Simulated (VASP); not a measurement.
# ZrH (P4_2/mmc) in VASP: a series of runs

The runs below take ZrH through single point, with r2SCAN.

Program: VASP 6.6.1. These are calculated values, not measurements. Logs are shortened: lines on timing, memory, paths and dates and some standing lists are left out, and cuts for length are marked.

**1. The cell of the first run**

The structure is tetragonal, space group P4_2/mmc (No. 131). Conventional cell: a = 3.318 Å, b = 3.318 Å, c = 5.047 Å, α = 90.00°, β = 90.00°, γ = 90.00°. Within 2.8 Å of Zr (site symmetry mmm) lie 4 H at 2.08 Å. H (site symmetry -4m2) has 4 Zr at 2.08 Å and 2 H at 2.52 Å within 2.8 Å.

**2. Single point, r2SCAN (13.89 Å³/atom)**

POSCAR reads:

```
ZrH
1.0
    3.3175623462      0.0000000000      0.0000000000
    0.0000000000      3.3175623462      0.0000000000
    0.0000000000      0.0000000000      5.0466424291
Zr H
2 2
Direct
    0.0000000000      0.5000000000      0.0000000000
    0.5000000000      0.0000000000      0.5000000000
    0.0000000000      0.0000000000      0.7500000000
    0.0000000000      0.0000000000      0.2500000000
```

INCAR.step1 reads:

```
SYSTEM = ZrH
PREC = Accurate
ENCUT = 520
ISMEAR = 0
SIGMA = 0.1
LREAL = .FALSE.
LASPH = .TRUE.
NELM = 100
NBANDS = 21
GGA = PE
ALGO = Normal
EDIFF = 1E-4
LWAVE = .TRUE.
LCHARG = .FALSE.
```

INCAR.step2 reads:

```
SYSTEM = ZrH
PREC = Accurate
ENCUT = 520
EDIFF = 1E-6
ISMEAR = 0
SIGMA = 0.1
LREAL = .FALSE.
LASPH = .TRUE.
NELM = 100
ALGO = Normal
ISIF = 2
LWAVE = .FALSE.
LCHARG = .FALSE.
METAGGA = R2SCAN
LMIXTAU = .TRUE.
NBANDS = 21
ISTART = 1
```

KPOINTS reads:

```
Automatic mesh
0
G
  14 14 8
  0 0 0
```

Potentials or basis: VASP PAW PBE potentials, release 64 (Zr_sv, H).

Launch:

```
$ cat potpaw_PBE.64/Zr_sv/POTCAR potpaw_PBE.64/H/POTCAR > POTCAR
$ cp INCAR.step1 INCAR
$ mpirun -np 1 vasp_std > vasp.out
$ cp INCAR.step2 INCAR
$ mpirun -np 1 vasp_std > vasp.out
```

OUTCAR:

```text
SYSTEM = ZrH
   PREC = Accurate
   ENCUT = 520
   EDIFF = 1E-6
   ISMEAR = 0
   LREAL = .FALSE.
   LASPH = .TRUE.
   NELM = 100
   ISIF = 2
   METAGGA = R2SCAN
   ISTART = 1

 ion  position               nearest neighbor table
   1  0.000  0.500  0.000-   3 2.08   4 2.08   3 2.08   4 2.08   2 3.45   2 3.45   2 3.45   2 3.45
                             2 3.45   2 3.45   2 3.45   2 3.45
   2  0.500  0.000  0.500-   3 2.08   4 2.08   3 2.08   4 2.08   1 3.45   1 3.45   1 3.45   1 3.45
                             1 3.45   1 3.45   1 3.45   1 3.45
   3  0.000  0.000  0.750-   1 2.08   2 2.08   1 2.08   2 2.08
   4  0.000  0.000  0.250-   1 2.08   2 2.08   1 2.08   2 2.08

  LATTYP: Found a simple tetragonal cell.
 ALAT       =     3.3175623462
 C/A-ratio  =     1.5211899288

  Lattice vectors:

 A1 = (   3.3175623462,   0.0000000000,   0.0000000000)
 A2 = (   0.0000000000,   3.3175623462,   0.0000000000)
 A3 = (   0.0000000000,   0.0000000000,   5.0466424291)

Analysis of symmetry for initial positions (statically):
=====================================================================
 Subroutine PRICEL returns:
 Original cell was already a primitive cell.

 Routine SETGRP: Setting up the symmetry group for a
 simple tetragonal supercell.

 Subroutine GETGRP returns: Found 16 space group operations
 (whereof  8 operations were pure point group operations)
 out of a pool of 16 trial point group operations.

The static configuration has the point symmetry D_2h.
 The point group associated with its full space group is D_4h.

Analysis of symmetry for dynamics (positions and initial velocities):
=====================================================================
 Subroutine PRICEL returns:
 Original cell was already a primitive cell.

 Routine SETGRP: Setting up the symmetry group for a
 simple tetragonal supercell.

 Subroutine GETGRP returns: Found 16 space group operations
 (whereof  8 operations were pure point group operations)
 out of a pool of 16 trial point group operations.

The dynamic configuration has the point symmetry D_2h.
 The point group associated with its full space group is D_4h.

 Subroutine INISYM returns: Found 16 space group operations
 (whereof  8 operations are pure point group operations),
 and found     1 'primitive' translations

----------------------------------------------------------------------------------------

                                     Primitive cell

  volume of cell :      55.5445
[... 93 lines left out ...]
   EDIFF  = 0.1E-05   stopping-criterion for ELM
   LREAL  =      F    real-space projection
   EDIFFG = 0.1E-04   stopping-criterion for IOM
   NSW    =      0    number of steps for IOM
   IBRION =     -1    ionic relax: 0-MD 1-quasi-New 2-CG
   NFREE  =      0    steps in history (QN), initial steepest desc. (CG)
   ISIF   =      2    stress and relaxation
   ISYM   =      2    0-nonsym 1-usesym 2-fastsym
   POTIM  = 0.5000    time-step for ionic-motion
   TEBEG  =    0.0;   TEEND  =   0.0 temperature during run
   PSTRESS=    0.0 pullay stress
   NELECT =      26.0000    total number of electrons
   NUPDOWN=      -1.0000    fix difference up-down
   EMIN   =  10.00;   EMAX   =-10.00  energy-range for DOS
   EFERMI =   0.00;   METHOD = LEGACY
   ISMEAR =     0;   SIGMA  =   0.10  broadening in eV -4-tet -1-fermi 0-gaus
   EFERMI_NEDOS =   21; number of points for ismear=-14 and -15
   IALGO  =     38    algorithm
   IMIX   =      4    mixing-type and parameters
     AMIX     =   0.40;   BMIX     =  1.00
     AMIX_MAG =   1.60;   BMIX_MAG =  1.00
  volume/ion in A,a.u.               =      13.89        93.71
  Fermi-wavevector in a.u.,A,eV,Ry     =   1.271118  2.402064 21.983474  1.615740
  Thomas-Fermi vector in A             =   2.404068
   LORBIT       =      0    0 simple, 1 ext, 2 COOP (PROOUT), +10 PAW based schemes
   METAGGA = R2SCAN    functional components
   LHFCALC =     F    Hartree Fock is set to
   AEXX    =    0.0000 exact exchange contribution
   IVDW    =     0    specifies the selected vdW correction
   LEPSILON=     F    determine dielectric tensor
   LRPA    =     F    only Hartree local field effects (RPA)
 non-spin polarized calculation
 Gauss-broadening in eV      SIGMA  =   0.10
  energy-cutoff  :      520.00
  volume of cell :       55.54
 maximum number of plane-waves:      1520
 NGX is ok and might be reduce to    28

 number of electron      25.9999999 magnetization

 Free energy of the ion-electron system (eV)
  ---------------------------------------------------
  ext. energy  EPLUGINS =         0.00000000
  ---------------------------------------------------
  free energy    TOTEN  =       -54.33008270 eV

  energy without entropy =      -54.32061276  energy(sigma->0) =      -54.32534773

 E-fermi :   7.6579     XC(G=0): -11.5352

 val. band max:        7.6549771454   @ k =   0.4286   0.2857   0.5000
 cond. band min:       7.6611182266   @ k =   0.1429   0.0714   0.5000
 fundamental gap:      0.0061410812
 Fermi energy:         7.6578649098

 k-point     1 :       0.0000    0.0000    0.0000
  band No.  band energies     occupation
      1     -43.2290      2.00000
      2     -43.1428      2.00000
      3     -20.8097      2.00000
      4     -20.4157      2.00000
      5     -20.4157      2.00000
      6     -20.2290      2.00000
[... 565 lines left out ...]
     20      13.7033      0.00000
     21      14.4712      0.00000

 [... further k-points ...]

------------------------ aborting loop because EDIFF is reached ----------------------------------------

  FORCE on cell =-STRESS in cart. coord.  units (eV):
  Direction    XX          YY          ZZ          XY          YZ          ZX
  --------------------------------------------------------------------------------------
  -------------------------------------------------------------------------------------
  Total       -2.1602945     -2.1602945     -2.1732698      0.0000000      0.0000000      0.0000000
  in kB      -62.3135971    -62.3135971    -62.6878698      0.0000000      0.0000000      0.0000000
  external PRESSURE =     -62.4383547 kB  Pullay stress =       0.0000000 kB

 VOLUME and BASIS-vectors are now :
 -----------------------------------------------------------------------------
  energy-cutoff  :      520.00
  volume of cell :       55.54
      direct lattice vectors                 reciprocal lattice vectors
     3.317562346  0.000000000  0.000000000     0.301426136  0.000000000  0.000000000
     0.000000000  3.317562346  0.000000000     0.000000000  0.301426136  0.000000000
     0.000000000  0.000000000  5.046642429     0.000000000  0.000000000  0.198151546

 POSITION                                       TOTAL-FORCE (eV/Angst)
 -----------------------------------------------------------------------------------
      0.00000      1.65878      0.00000         0.000000     -0.000000     -0.000000
      1.65878      0.00000      2.52332         0.000000     -0.000000     -0.000000
      0.00000      0.00000      3.78498        -0.000000      0.000000     -0.000000
      0.00000      0.00000      1.26166        -0.000000     -0.000000      0.000000
 -----------------------------------------------------------------------------------
    total drift:                               -0.000000      0.000000      0.000000

  FREE ENERGIE OF THE ION-ELECTRON SYSTEM (eV)
  ---------------------------------------------------
  free  energy   TOTEN  =       -54.3300827033 eV

  energy  without entropy=      -54.3206127577  energy(sigma->0) =      -54.32534773
```

OUTCAR.step1:

```text
SYSTEM = ZrH
   PREC = Accurate
   ENCUT = 520
   ISMEAR = 0
   LREAL = .FALSE.
   LASPH = .TRUE.
   NELM = 100
[... 809 lines left out ...]
      1.65878      0.00000      2.52332         0.000000      0.000000      0.000000
      0.00000      0.00000      3.78498         0.000000      0.000000      0.000000
      0.00000      0.00000      1.26166        -0.000000     -0.000000     -0.000000
 -----------------------------------------------------------------------------------
    total drift:                               -0.000000      0.000000      0.000000

  FREE ENERGIE OF THE ION-ELECTRON SYSTEM (eV)
  ---------------------------------------------------
  free  energy   TOTEN  =       -25.4812487464 eV

  energy  without entropy=      -25.4711863728  energy(sigma->0) =      -25.47621756
```

Wall time 6.1 min (1 thread of Intel Xeon 6975P-C (Granite Rapids), shared host); peak memory 0.31 GiB.

What came out:

| Property | Result |
| --- | --- |
| Free energy | -54.3301 eV |
| Pressure | -6.2 GPa |
| Band gap on the k mesh | zero (bands 13 and 14 overlap by 1.09 eV) |

Caveat: the cell stands under tension; the PAW data sets were made with another functional, which shifts forces and pressure a little.

**3. Single point, r2SCAN (14.41 Å³/atom)**

This run uses another cell than the first one, of 14.41 Å³/atom.

POSCAR reads:

```
ZrH
1.0
    3.3648609449      0.0000000000      0.0000000000
    0.0000000000      3.3648609449      0.0000000000
    0.0000000000      0.0000000000      5.0908851339
Zr H
2 2
Direct
    0.0000000000      0.5000000000      0.0000000000
    0.5000000000      0.0000000000      0.5000000000
    0.0000000000      0.0000000000      0.7500000000
    0.0000000000      0.0000000000      0.2500000000
```

INCAR.step1 reads:

```
PREC = Accurate
ENCUT = 520
ISMEAR = 0
SIGMA = 0.1
LREAL = F
LASPH = T
NELM = 100
NBANDS = 21
GGA = PE
ALGO = Normal
EDIFF = 1E-4
LWAVE = T
LCHARG = F
```

INCAR.step2 reads:

```
PREC = Accurate
ENCUT = 520
EDIFF = 1E-6
ISMEAR = 0
SIGMA = 0.1
LREAL = F
LASPH = T
NELM = 100
ALGO = Normal
ISIF = 2
LWAVE = F
LCHARG = F
METAGGA = R2SCAN
LMIXTAU = T
NBANDS = 21
ISTART = 1
```

KPOINTS reads:

```
Automatic mesh
0
Gamma
  14 14 8
```

Potentials or basis: VASP PAW PBE potentials, release 64 (Zr_sv, H).

Launch:

```
$ cat potpaw_PBE.64/Zr_sv/POTCAR potpaw_PBE.64/H/POTCAR > POTCAR
$ cp INCAR.step1 INCAR
$ mpirun -np 1 vasp_std > vasp.out
$ cp INCAR.step2 INCAR
$ mpirun -np 1 vasp_std > vasp.out
```

OUTCAR:

```text
PREC = Accurate
   ENCUT = 520
   EDIFF = 1E-6
   ISMEAR = 0
   LREAL = F
   LASPH = T
   NELM = 100
   ISIF = 2
   METAGGA = R2SCAN
   ISTART = 1

 ion  position               nearest neighbor table
   1  0.000  0.500  0.000-   3 2.11   4 2.11   3 2.11   4 2.11   2 3.48   2 3.48   2 3.48   2 3.48
                             2 3.48   2 3.48   2 3.48   2 3.48
   2  0.500  0.000  0.500-   3 2.11   4 2.11   3 2.11   4 2.11   1 3.48   1 3.48   1 3.48   1 3.48
                             1 3.48   1 3.48   1 3.48   1 3.48
   3  0.000  0.000  0.750-   1 2.11   2 2.11   1 2.11   2 2.11
   4  0.000  0.000  0.250-   1 2.11   2 2.11   1 2.11   2 2.11

  LATTYP: Found a simple tetragonal cell.
 ALAT       =     3.3648609449
 C/A-ratio  =     1.5129555774

  Lattice vectors:

 A1 = (   3.3648609449,   0.0000000000,   0.0000000000)
 A2 = (   0.0000000000,   3.3648609449,   0.0000000000)
 A3 = (   0.0000000000,   0.0000000000,   5.0908851339)

Analysis of symmetry for initial positions (statically):
=====================================================================
 Subroutine PRICEL returns:
 Original cell was already a primitive cell.

 Routine SETGRP: Setting up the symmetry group for a
 simple tetragonal supercell.

 Subroutine GETGRP returns: Found 16 space group operations
 (whereof  8 operations were pure point group operations)
 out of a pool of 16 trial point group operations.

The static configuration has the point symmetry D_2h.
 The point group associated with its full space group is D_4h.

Analysis of symmetry for dynamics (positions and initial velocities):
=====================================================================
 Subroutine PRICEL returns:
 Original cell was already a primitive cell.

 Routine SETGRP: Setting up the symmetry group for a
 simple tetragonal supercell.

 Subroutine GETGRP returns: Found 16 space group operations
 (whereof  8 operations were pure point group operations)
 out of a pool of 16 trial point group operations.
[... 125 lines left out ...]
     AMIX     =   0.40;   BMIX     =  1.00
     AMIX_MAG =   1.60;   BMIX_MAG =  1.00
  volume/ion in A,a.u.               =      14.41        97.24
  Fermi-wavevector in a.u.,A,eV,Ry     =   1.255519  2.372588 21.447258  1.576329
  Thomas-Fermi vector in A             =   2.389272
   LORBIT       =      0    0 simple, 1 ext, 2 COOP (PROOUT), +10 PAW based schemes
   METAGGA = R2SCAN    functional components
   LHFCALC =     F    Hartree Fock is set to
   AEXX    =    0.0000 exact exchange contribution
   IVDW    =     0    specifies the selected vdW correction
   LEPSILON=     F    determine dielectric tensor
   LRPA    =     F    only Hartree local field effects (RPA)
 non-spin polarized calculation
 Gauss-broadening in eV      SIGMA  =   0.10
  energy-cutoff  :      520.00
  volume of cell :       57.64
 maximum number of plane-waves:      1573
 NGX is ok and might be reduce to    28

 number of electron      25.9999999 magnetization

 Free energy of the ion-electron system (eV)
  ---------------------------------------------------
  ext. energy  EPLUGINS =         0.00000000
  ---------------------------------------------------
  free energy    TOTEN  =       -54.22763120 eV

  energy without entropy =      -54.21775929  energy(sigma->0) =      -54.22269524

 E-fermi :   7.3088     XC(G=0): -11.3593

 val. band max:        7.3055776947   @ k =   0.4286   0.3571   0.3750
 cond. band min:       7.3191638061   @ k =   0.2143   0.0000   0.1250
 fundamental gap:      0.0135861114
 Fermi energy:         7.3087742442

 k-point     1 :       0.0000    0.0000    0.0000
  band No.  band energies     occupation
      1     -43.6924      2.00000
      2     -43.6187      2.00000
      3     -21.2239      2.00000
      4     -20.8899      2.00000
      5     -20.8899      2.00000
      6     -20.7137      2.00000
[... 565 lines left out ...]
     20      13.0476      0.00000
     21      13.8146      0.00000

 [... further k-points ...]

------------------------ aborting loop because EDIFF is reached ----------------------------------------

  FORCE on cell =-STRESS in cart. coord.  units (eV):
  Direction    XX          YY          ZZ          XY          YZ          ZX
  --------------------------------------------------------------------------------------
  -------------------------------------------------------------------------------------
  Total       -3.4244509     -3.4244509     -3.4365915     -0.0000000      0.0000000      0.0000000
  in kB      -95.1861994    -95.1861994    -95.5236591     -0.0000000      0.0000000      0.0000000
  external PRESSURE =     -95.2986859 kB  Pullay stress =       0.0000000 kB

 VOLUME and BASIS-vectors are now :
 -----------------------------------------------------------------------------
  energy-cutoff  :      520.00
  volume of cell :       57.64
      direct lattice vectors                 reciprocal lattice vectors
     3.364860945  0.000000000  0.000000000     0.297189101  0.000000000  0.000000000
     0.000000000  3.364860945  0.000000000     0.000000000  0.297189101  0.000000000
     0.000000000  0.000000000  5.090885134     0.000000000  0.000000000  0.196429496

 POSITION                                       TOTAL-FORCE (eV/Angst)
 -----------------------------------------------------------------------------------
      0.00000      1.68243      0.00000         0.000000      0.000000      0.000000
      1.68243      0.00000      2.54544         0.000000      0.000000      0.000000
      0.00000      0.00000      3.81816         0.000000      0.000000      0.000000
      0.00000      0.00000      1.27272         0.000000      0.000000      0.000000
 -----------------------------------------------------------------------------------
    total drift:                               -0.000000      0.000000      0.000000

  FREE ENERGIE OF THE ION-ELECTRON SYSTEM (eV)
  ---------------------------------------------------
  free  energy   TOTEN  =       -54.2276311963 eV

  energy  without entropy=      -54.2177592882  energy(sigma->0) =      -54.22269524
```

OSZICAR.step1:

```text
N       E                     dE             d eps       ncg     rms          rms(c)
DAV:   1     0.216580212959E+03    0.21658E+03   -0.13836E+04  7568   0.120E+03
DAV:   2    -0.105406301611E+02   -0.22712E+03   -0.22204E+03  8674   0.351E+02
DAV:   3    -0.271173393979E+02   -0.16577E+02   -0.16430E+02 14286   0.689E+01
DAV:   4    -0.275582537886E+02   -0.44091E+00   -0.44000E+00  9257   0.119E+01
DAV:   5    -0.275714200151E+02   -0.13166E-01   -0.13165E-01 11680   0.142E+00    0.162E+01
DAV:   6    -0.256906872437E+02    0.18807E+01   -0.28317E+00  8853   0.105E+01    0.577E+00
DAV:   7    -0.253736325714E+02    0.31705E+00   -0.14667E+00 11172   0.648E+00    0.121E+00
DAV:   8    -0.253836081153E+02   -0.99755E-02   -0.12869E-01  9800   0.199E+00    0.554E-01
DAV:   9    -0.253840276073E+02   -0.41949E-03   -0.10732E-02  9972   0.731E-01    0.116E-01
DAV:  10    -0.253837490627E+02    0.27854E-03   -0.66536E-04  8110   0.128E-01    0.457E-02
DAV:  11    -0.253837465433E+02    0.25193E-05   -0.53497E-05  5601   0.525E-02
   1 F= -.25383747E+02 E0= -.25378372E+02  d E =-.107489E-01
```

Run time: 6.1 min. Hardware: 1 thread of Intel Xeon 6975P-C (Granite Rapids), shared host; peak memory 0.32 GiB.

Results:

* Free energy: -54.2276 eV
* Pressure: -9.5 GPa
* Band gap on the k mesh: zero (bands 13 and 14 overlap by 1.05 eV)

Levels at points of the mesh, in eV from the Fermi level:
| k point | band 11 | band 12 | band 13 | band 14 | band 15 | band 16 |
| --- | --- | --- | --- | --- | --- | --- |
| (0.00, 0.00, 0.00) | -2.86 | -2.83 | 0.16 | 0.71 | 0.71 | 2.30 |
| (0.50, 0.00, 0.00) | -2.20 | -0.76 | -0.55 | -0.16 | 1.68 | 1.88 |
| (0.50, 0.50, 0.00) | -2.71 | -2.71 | -1.76 | 2.30 | 3.79 | 4.05 |
| (0.00, 0.00, 0.50) | -1.69 | -1.69 | 0.14 | 0.14 | 1.74 | 1.74 |
| (0.50, 0.00, 0.50) | -2.74 | 0.00 | 0.08 | 0.40 | 0.66 | 1.06 |
| (0.50, 0.50, 0.50) | -1.81 | -1.81 | -0.42 | -0.42 | 1.61 | 1.61 |

Caveat: the cell stands under tension; the PAW data sets were made with another functional, which shifts forces and pressure a little.
